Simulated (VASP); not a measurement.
# TiNiC4N4 (P-43m) in VASP: further runs

TiNiC4N4 is run at these levels: PBE; tasks: single point.

Program: VASP 6.6.1. These are calculated values, not measurements. Logs are shortened: lines on timing, memory, paths and dates and some standing lists are left out, and cuts for length are marked.

## Step 1: The cell of the first run

The structure is cubic, space group P-43m (No. 215). Conventional cell: a = 5.907 Å, b = 5.907 Å, c = 5.907 Å, α = 90.00°, β = 90.00°, γ = 90.00°. Within 2.6 Å of Ti (site symmetry -43m) lie 4 C at 1.94 Å. Ni (site symmetry -43m) has 4 N at 2.01 Å within 2.7 Å. C (site symmetry 3m) has 1 N at 1.17 Å within 1.6 Å. N (site symmetry 3m) has 1 C at 1.17 Å within 1.6 Å.

## Step 2: Single point, PBE, collinear spin, ferromagnetic start

The input, INCAR:

```
PREC     = Accurate       # precision mode
ENCUT    = 600            # plane-wave cutoff, eV
EDIFF    = 1E-6           # SCF threshold, eV
ISMEAR   = 0              # smearing method
SIGMA    = 0.1            # smearing width, eV
LREAL    = F              # projectors in reciprocal space
LASPH    = T              # aspherical terms in the spheres
NELM     = 200            # most SCF steps
ALGO     = Normal         # electronic algorithm
ISIF     = 2              # what is computed and relaxed
LWAVE    = F              # write WAVECAR
LCHARG   = F              # write CHGCAR
ISPIN    = 2              # spin polarisation
MAGMOM   = 1 2 0 0 0 0 0 0 0 0 # initial moments
LORBIT   = 11             # projections on sites
LMAXMIX  = 4              # l up to which the mixer works
GGA      = PE             # functional
NBANDS   = 44             # bands
GGA_COMPAT= F
```

The input, KPOINTS:

```
regular mesh
0
Gamma
  4 4 4
```

The input, POSCAR:

```
TiNiC4N4
1.0
    5.9068706000      0.0000000000      0.0000000000
    0.0000000000      5.9068706000      0.0000000000
    0.0000000000      0.0000000000      5.9068706000
Ti Ni C N
1 1 4 4
Direct
    0.0000000000      0.0000000000      0.0000000000
    0.5000000000      0.5000000000      0.5000000000
    0.1894243000      0.1894243000      0.1894243000
    0.1894243000      0.8105757000      0.8105757000
    0.8105757000      0.1894243000      0.8105757000
    0.8105757000      0.8105757000      0.1894243000
    0.3037826200      0.3037826200      0.3037826200
    0.3037826200      0.6962173800      0.6962173800
    0.6962173800      0.3037826200      0.6962173800
    0.6962173800      0.6962173800      0.3037826200
```

Potentials or basis: VASP PAW PBE potentials, release 64 (Ti_sv, Ni, C, N).

The run is started by

```sh
$ cat potpaw_PBE.64/Ti_sv/POTCAR potpaw_PBE.64/Ni/POTCAR potpaw_PBE.64/C/POTCAR potpaw_PBE.64/N/POTCAR > POTCAR
$ mpirun -np 1 vasp_std > vasp.out
```

OUTCAR:

```text
PREC = Accurate
   ENCUT = 600
   EDIFF = 1E-6
   ISMEAR = 0
   LREAL = F
   LASPH = T
   NELM = 200
   ISIF = 2
   ISPIN = 2
   LORBIT = 11
   GGA = PE

 ion  position               nearest neighbor table
   1  0.000  0.000  0.000-   3 1.94   4 1.94   5 1.94   6 1.94
   2  0.500  0.500  0.500-   7 2.01   8 2.01   9 2.01  10 2.01
   3  0.189  0.189  0.189-   7 1.17   1 1.94
   4  0.189  0.811  0.811-   8 1.17   1 1.94
   5  0.811  0.189  0.811-   9 1.17   1 1.94
   6  0.811  0.811  0.189-  10 1.17   1 1.94
   7  0.304  0.304  0.304-   3 1.17   2 2.01
   8  0.304  0.696  0.696-   4 1.17   2 2.01
   9  0.696  0.304  0.696-   5 1.17   2 2.01
  10  0.696  0.696  0.304-   6 1.17   2 2.01

  LATTYP: Found a simple cubic cell.
 ALAT       =     5.9068706000

  Lattice vectors:

 A1 = (   5.9068706000,   0.0000000000,   0.0000000000)
 A2 = (   0.0000000000,   5.9068706000,   0.0000000000)
 A3 = (   0.0000000000,   0.0000000000,   5.9068706000)

Analysis of symmetry for initial positions (statically):
=====================================================================
 Subroutine PRICEL returns:
 Original cell was already a primitive cell.

 Routine SETGRP: Setting up the symmetry group for a
 simple cubic supercell.

 Subroutine GETGRP returns: Found 24 space group operations
 (whereof 24 operations were pure point group operations)
 out of a pool of 48 trial point group operations.

The static configuration has the point symmetry T_d .

Analysis of symmetry for dynamics (positions and initial velocities):
=====================================================================
 Subroutine PRICEL returns:
 Original cell was already a primitive cell.

 Routine SETGRP: Setting up the symmetry group for a
 simple cubic supercell.

 Subroutine GETGRP returns: Found 24 space group operations
 (whereof 24 operations were pure point group operations)
 out of a pool of 48 trial point group operations.

The dynamic configuration has the point symmetry T_d .

Analysis of structural, dynamic, and magnetic symmetry:
=====================================================================
 Subroutine PRICEL returns:
 Original cell was already a primitive cell.

 Routine SETGRP: Setting up the symmetry group for a
 simple cubic supercell.

[... 152 lines left out ...]
  free energy    TOTEN  =       -79.07548464 eV

  energy without entropy =      -79.07542563  energy(sigma->0) =      -79.07545514

 E-fermi :  -0.2836     XC(G=0):  -7.1484

 val. band max:       -0.5430459974   @ k =   0.5000   0.2500   0.2500
 cond. band min:      -0.0638794650   @ k =   0.5000   0.5000   0.0000
 fundamental gap:      0.4791665323
 Fermi energy:        -0.2836488030

 spin component 1

 k-point     1 :       0.0000    0.0000    0.0000
  band No.  band energies     occupation
      1     -57.6288      1.00000
      2     -33.9479      1.00000
      3     -33.9479      1.00000
      4     -33.9479      1.00000
      5     -18.5228      1.00000
      6     -18.4132      1.00000
[... 429 lines left out ...]
     40       5.1443      0.00000
     41       5.3109      0.00000
 Fermi energy:        -0.2836488030

 spin component 2

 k-point     1 :       0.0000    0.0000    0.0000
  band No.  band energies     occupation
      1     -57.6288      1.00000
      2     -33.9479      1.00000
      3     -33.9479      1.00000
      4     -33.9479      1.00000
      5     -18.5228      1.00000
      6     -18.4132      1.00000
[... 429 lines left out ...]
     40       5.1443      0.00000
     41       5.3109      0.00000
 [bands above 41 left out]

------------------------ aborting loop because EDIFF is reached ----------------------------------------

  FORCE on cell =-STRESS in cart. coord.  units (eV):
  Direction    XX          YY          ZZ          XY          YZ          ZX
  --------------------------------------------------------------------------------------
  -------------------------------------------------------------------------------------
  Total        3.9446061      3.9446061      3.9446061     -0.0000000      0.0000000     -0.0000000
  in kB       30.6649211     30.6649211     30.6649211     -0.0000000      0.0000000     -0.0000000
  external PRESSURE =      30.6649211 kB  Pullay stress =       0.0000000 kB

 VOLUME and BASIS-vectors are now :
 -----------------------------------------------------------------------------
  energy-cutoff  :      600.00
  volume of cell :      206.10
      direct lattice vectors                 reciprocal lattice vectors
     5.906870600  0.000000000  0.000000000     0.169294381  0.000000000  0.000000000
     0.000000000  5.906870600  0.000000000     0.000000000  0.169294381  0.000000000
     0.000000000  0.000000000  5.906870600     0.000000000  0.000000000  0.169294381

 POSITION                                       TOTAL-FORCE (eV/Angst)
 -----------------------------------------------------------------------------------
      0.00000      0.00000      0.00000         0.000000     -0.000000      0.000000
      2.95344      2.95344      2.95344         0.000000     -0.000000      0.000000
      1.11890      1.11890      1.11890         0.593028      0.593028      0.593028
      1.11890      4.78797      4.78797         0.593028     -0.593028     -0.593028
      4.78797      1.11890      4.78797        -0.593028      0.593028     -0.593028
      4.78797      4.78797      1.11890        -0.593028     -0.593028      0.593028
      1.79440      1.79440      1.79440         1.422664      1.422664      1.422664
      1.79440      4.11247      4.11247         1.422664     -1.422664     -1.422664
      4.11247      1.79440      4.11247        -1.422664      1.422664     -1.422664
      4.11247      4.11247      1.79440        -1.422664     -1.422664      1.422664
 -----------------------------------------------------------------------------------
    total drift:                               -0.000000     -0.000000      0.000000

  FREE ENERGIE OF THE ION-ELECTRON SYSTEM (eV)
  ---------------------------------------------------
  free  energy   TOTEN  =       -79.0754846403 eV

  energy  without entropy=      -79.0754256346  energy(sigma->0) =      -79.07545514

 total charge

# of ion       s       p       d       tot
------------------------------------------
    1        2.291   6.256   2.019  10.567
    2        0.323   0.452   8.269   9.044
    3        0.971   1.703   0.000   2.674
    4        0.971   1.703   0.000   2.674
    5        0.971   1.703   0.000   2.674
    6        0.971   1.703   0.000   2.674
    7        1.308   2.517   0.000   3.825
    8        1.308   2.517   0.000   3.825
    9        1.308   2.517   0.000   3.825
   10        1.308   2.517   0.000   3.825
--------------------------------------------------
tot         11.729  23.589  10.288  45.606

 magnetization (x)

# of ion       s       p       d       tot
------------------------------------------
    1        0.000   0.000   0.000   0.000
    2        0.000  -0.000  -0.000  -0.000
    3       -0.000   0.000   0.000   0.000
    4       -0.000   0.000   0.000   0.000
    5       -0.000   0.000   0.000   0.000
    6       -0.000   0.000   0.000   0.000
    7       -0.000  -0.000   0.000  -0.000
    8       -0.000  -0.000   0.000  -0.000
    9       -0.000  -0.000   0.000  -0.000
   10       -0.000  -0.000   0.000  -0.000
--------------------------------------------------
tot          0.000   0.000  -0.000   0.000
```

stdout:

```text
POSCAR found type information on POSCAR TiNiC N
 POSCAR found :  4 types and      10 ions
 scaLAPACK will be used
 LDA part: xc-table for (Slater+PW92), standard interpolation
 POSCAR, INCAR and KPOINTS ok, starting setup
 FFT: planning ... GRIDC
 FFT: planning ... GRID_SOFT
 FFT: planning ... GRID
 WAVECAR not read
 entering main loop
```

Run time: 5.9 min. Hardware: 1 thread of Oxide Virtual Turin-like, shared host; peak memory 0.48 GiB.

What came out:

```yaml
Free_energy: -79.0755 eV
Pressure: 3.1 GPa
Largest_force: 2.464 eV/Å
Band_gap_on_the_k_mesh: 0.48 eV (least direct gap 0.49 eV)
Net_moment: 0.00 μB per cell
Valence_electrons_inside_the_program's_atomic_spheres: Ti 10.57; Ni 9.04; C 2.67; N 3.83
```

Forces on the atoms (eV/Å):
```
Ti   0.000  0.000  0.000
Ni   0.000  0.000  0.000
C    0.593  0.593  0.593
C    0.593 -0.593 -0.593
C   -0.593  0.593 -0.593
C   -0.593 -0.593  0.593
N    1.423  1.423  1.423
N    1.423 -1.423 -1.423
N   -1.423  1.423 -1.423
N   -1.423 -1.423  1.423
```

Caveat: the cell stands under pressure; the moments typed at the start vanished in this run; forces of over 1 eV/Å act on the atoms, so gaps and moduli don't describe the material at rest. A k mesh can miss the band edges.

## Step 3: Single point, PBE, collinear spin, ferromagnetic start

This run uses another cell than the first one, of 20.92 Å³/atom.

The input, INCAR:

```
ALGO = Normal
EDIFF = 1E-6
ENCUT = 600
GGA = PE
GGA_COMPAT = F
ISIF = 2
ISMEAR = 0
ISPIN = 2
LASPH = T
LCHARG = F
LMAXMIX = 4
LORBIT = 11
LREAL = F
LWAVE = F
MAGMOM = 1 2 0 0 0 0 0 0 0 0
NBANDS = 44
NELM = 200
PREC = Accurate
SIGMA = 0.1
```

The input, KPOINTS:

```
k-points
0
Gamma
  4 4 4
```

The input, POSCAR:

```
TiNiC4N4
1.0
    5.9359261065      0.0000000000      0.0000000000
    0.0000000000      5.9359261065      0.0000000000
    0.0000000000      0.0000000000      5.9359261065
Ti Ni C N
1 1 4 4
Direct
    0.0000000000      0.0000000000      0.0000000000
    0.5000000000      0.5000000000      0.5000000000
    0.2026066517      0.2026066517      0.2026066517
    0.2026066517      0.7973933483      0.7973933483
    0.7973933483      0.2026066517      0.7973933483
    0.7973933483      0.7973933483      0.2026066517
    0.3169751685      0.3169751685      0.3169751685
    0.3169751685      0.6830248315      0.6830248315
    0.6830248315      0.3169751685      0.6830248315
    0.6830248315      0.6830248315      0.3169751685
```

Potentials or basis: VASP PAW PBE potentials, release 64 (Ti_sv, Ni, C, N).

The run is started by

```sh
$ cat potpaw_PBE.64/Ti_sv/POTCAR potpaw_PBE.64/Ni/POTCAR potpaw_PBE.64/C/POTCAR potpaw_PBE.64/N/POTCAR > POTCAR
$ mpirun -np 1 vasp_std > vasp.out
```

It took 7.9 min on 1 thread of Oxide Virtual Turin-like, shared host; peak memory 0.47 GiB.

The run converged. Its results:

| Property | Result |
| --- | --- |
| Free energy | -80.0581 eV |
| Pressure | 0.1 GPa |
| Largest force | 0.378 eV/Å |
| Band gap on the k mesh | 0.02 eV |
| Net moment | 0.00 μB per cell |
| Site moments | Ti -0.69; Ni +0.90; C +0.01; N +0.00 μB |
| Valence electrons inside the program's atomic spheres | Ti 10.22; Ni 9.36; C 2.61; N 3.85 |

Forces in eV/Å, atoms in the order of the input:
```
Ti   0.000  0.000  0.000
Ni   0.000  0.000  0.000
C   -0.218 -0.218 -0.218
C   -0.218  0.218  0.218
C    0.218 -0.218  0.218
C    0.218  0.218 -0.218
N    0.186  0.186  0.186
N    0.186 -0.186 -0.186
N   -0.186  0.186 -0.186
N   -0.186 -0.186  0.186
```

Levels at points of the mesh, in eV from the valence-band top:
Spin up:
| k point | band 25 | band 26 | band 27 | band 28 | band 29 | band 30 | band 31 | band 32 | band 33 | band 34 |
| --- | --- | --- | --- | --- | --- | --- | --- | --- | --- | --- |
| (0.00, 0.00, 0.00) | -1.66 | -1.66 | -0.89 | -0.89 | -0.89 | 0.90 | 0.90 | 1.29 | 1.29 | 1.29 |
| (0.50, 0.00, 0.00) | -1.59 | -1.46 | -0.97 | -0.89 | -0.89 | 0.82 | 0.86 | 1.45 | 1.59 | 1.59 |
| (0.50, 0.50, 0.00) | -1.55 | -1.42 | -1.01 | -0.85 | -0.85 | 0.82 | 0.86 | 1.55 | 1.55 | 1.62 |
| (0.50, 0.50, 0.50) | -1.58 | -1.58 | -0.87 | -0.87 | -0.87 | 0.90 | 0.90 | 1.45 | 1.45 | 1.45 |
Spin down:
```
           k point  band 27  band 28  band 29  band 30  band 31  band 32
(0.00, 0.00, 0.00)    -0.11    -0.11    -0.11     0.26     0.26     1.14
(0.50, 0.00, 0.00)    -0.53    -0.08    -0.08     0.03     0.54     1.23
(0.50, 0.50, 0.00)    -0.56     0.00     0.00     0.02     0.56     1.32
(0.50, 0.50, 0.50)    -0.02    -0.02    -0.02     0.26     0.26     1.23
```

Caveat: the smearing spreads over this small gap.

## Step 4: Single point, PBE, collinear spin, ferrimagnetic start

This run uses another cell than the first one, of 20.80 Å³/atom.

The input, INCAR:

```
SYSTEM = TiNiC4N4
PREC = Accurate ; ENCUT = 600
EDIFF = 1E-6 ; ISMEAR = 0
SIGMA = 0.1 ; LREAL = .False.
LASPH = .True. ; NELM = 200
ALGO = Normal ; ISIF = 2
LWAVE = .False. ; LCHARG = .False.
ISPIN = 2 ; MAGMOM = -0.6 0.95 0 0 0 0 0 0 0 0
LORBIT = 11 ; LMAXMIX = 4
GGA = PE ; NBANDS = 44
GGA_COMPAT = .False.
```

The input, KPOINTS:

```
Automatic mesh
0
Gamma
  6 6 6
  0 0 0
```

The input, POSCAR:

```
TiNiC4N4
1.0
    5.9248940726      0.0000000000      0.0000000000
    0.0000000000      5.9248940726      0.0000000000
    0.0000000000      0.0000000000      5.9248940726
Ti Ni C N
1 1 4 4
Direct
    0.0000000000      0.0000000000      0.0000000000
    0.5000000000      0.5000000000      0.5000000000
    0.2024069097      0.2024069097      0.2024069097
    0.2024069097      0.7975930903      0.7975930903
    0.7975930903      0.2024069097      0.7975930903
    0.7975930903      0.7975930903      0.2024069097
    0.3170152553      0.3170152553      0.3170152553
    0.3170152553      0.6829847447      0.6829847447
    0.6829847447      0.3170152553      0.6829847447
    0.6829847447      0.6829847447      0.3170152553
```

The run is started by

```sh
$ cat potpaw_PBE.64/Ti_sv/POTCAR potpaw_PBE.64/Ni/POTCAR potpaw_PBE.64/C/POTCAR potpaw_PBE.64/N/POTCAR > POTCAR
$ mpirun -np 1 vasp_std > vasp.out
```

Wall time 13 min (1 thread of AMD EPYC 9755, shared host); peak memory 0.58 GiB.

The run converged. Its results:

* Free energy: -79.9975 eV
* Pressure: -0.4 GPa
* Largest force: 0.715 eV/Å
* Band gap on the k mesh: 0.47 eV (least direct gap 0.47 eV)
* Net moment: 0.00 μB per cell
* Valence electrons inside the program's atomic spheres: Ti 10.20; Ni 9.40; C 2.62; N 3.84

Forces in eV/Å, atoms in the order of the input:
```
Ti   0.000  0.000  0.000
Ni   0.000  0.000  0.000
C   -0.413 -0.413 -0.413
C   -0.413  0.413  0.413
C    0.413 -0.413  0.413
C    0.413  0.413 -0.413
N    0.371  0.371  0.371
N    0.371 -0.371 -0.371
N   -0.371  0.371 -0.371
N   -0.371 -0.371  0.371
```

Levels at points of the mesh, in eV from the valence-band top:
Spin up:
| k point | band 26 | band 27 | band 28 | band 29 | band 30 | band 31 | band 32 | band 33 |
| --- | --- | --- | --- | --- | --- | --- | --- | --- |
| (0.00, 0.00, 0.00) | -1.06 | -0.08 | -0.08 | -0.08 | 0.67 | 0.67 | 1.33 | 1.33 |
| (0.50, 0.00, 0.00) | -0.75 | -0.33 | -0.07 | -0.07 | 0.48 | 0.76 | 1.46 | 1.61 |
| (0.50, 0.50, 0.00) | -0.72 | -0.36 | -0.01 | -0.01 | 0.47 | 0.78 | 1.55 | 1.55 |
| (0.50, 0.50, 0.50) | -1.00 | -0.02 | -0.02 | -0.02 | 0.66 | 0.66 | 1.44 | 1.44 |
Spin down:
```tsv
k point	band 25	band 26	band 27	band 28	band 29	band 30	band 31	band 32	band 33	band 34
(0.00, 0.00, 0.00)	-1.06	-1.06	-0.08	-0.08	-0.08	0.67	0.67	1.33	1.33	1.33
(0.50, 0.00, 0.00)	-0.93	-0.75	-0.33	-0.07	-0.07	0.48	0.76	1.46	1.61	1.61
(0.50, 0.50, 0.00)	-0.88	-0.73	-0.37	-0.01	-0.01	0.47	0.78	1.55	1.55	1.60
(0.50, 0.50, 0.50)	-1.00	-1.00	-0.02	-0.02	-0.02	0.66	0.66	1.44	1.44	1.44
```

Caveat: the moments typed at the start vanished in this run. A k mesh can miss the band edges.

The gap in the log of VASP goes by the Fermi energy; the results here count the filled bands.